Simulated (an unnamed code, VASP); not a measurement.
One calculation of Mn, two programs

```
Mn
1.0
     4.47466    0.00000    0.00000
     0.00000    4.47466    0.00000
     0.00000    0.00000    4.47466
Mn
8
Direct
  0.00000 0.00000 0.00000
  0.50000 0.50000 0.50000
  0.25000 0.00000 0.50000
  0.75000 0.00000 0.50000
  0.50000 0.25000 0.00000
  0.50000 0.75000 0.00000
  0.00000 0.50000 0.25000
  0.00000 0.50000 0.75000
```

Alike in both runs: functional BLYP; k mesh 6 × 6 × 6; occupations fermi-dirac, width 0.1 eV; no spin polarisation.

The unnamed code relaxed the structure, and its values are those at the end. VASP's run is a single point on that final structure, the one shown.

|  | VASP | unnamed code |
| --- | --- | --- |
| version | VASP 6.6.1 | unnamed code |
| potentials or method | VASP PAW PBE potentials, release 64 (Mn_pv) | plane waves (420 eV) with PAW, scalar-relativistic |
| plane-wave cutoff (eV) | 520 | 420 |
| valence electrons in the cell | 104 | 120 |

VASP gave:

| Item | Value |
| --- | --- |
| pressure (GPa) | 0.2 |

**Question.** Which values does the unnamed code return?

**Answer.** Pressure (GPa): 0.0.

VASP's potentials were made for PBE, not for BLYP. VASP's potentials hold 104 valence electrons a cell and the unnamed code's 120, so a difference there can come from the potentials and not from the codes.

Time and hardware:

|  | unnamed code | VASP |
| --- | --- | --- |
| wall time | 11 s | not given |
| run on | 4 threads | 1 core |
| processor | Arm Neoverse V1 | Intel Xeon Platinum 8488C (Sapphire Rapids) |
| launch command | `dft run input.yaml --threads 4 --pin off --max-ram 8192MiB --backend cpu --events-out ev --progress --plain --runs-dir out` | `mpirun -np 1 vasp_std > vasp.out` |

Each run was timed once on a host shared with other jobs, which can slow it. The unnamed code's time covers its whole relaxation, of 5 steps. The unnamed code was a development build.
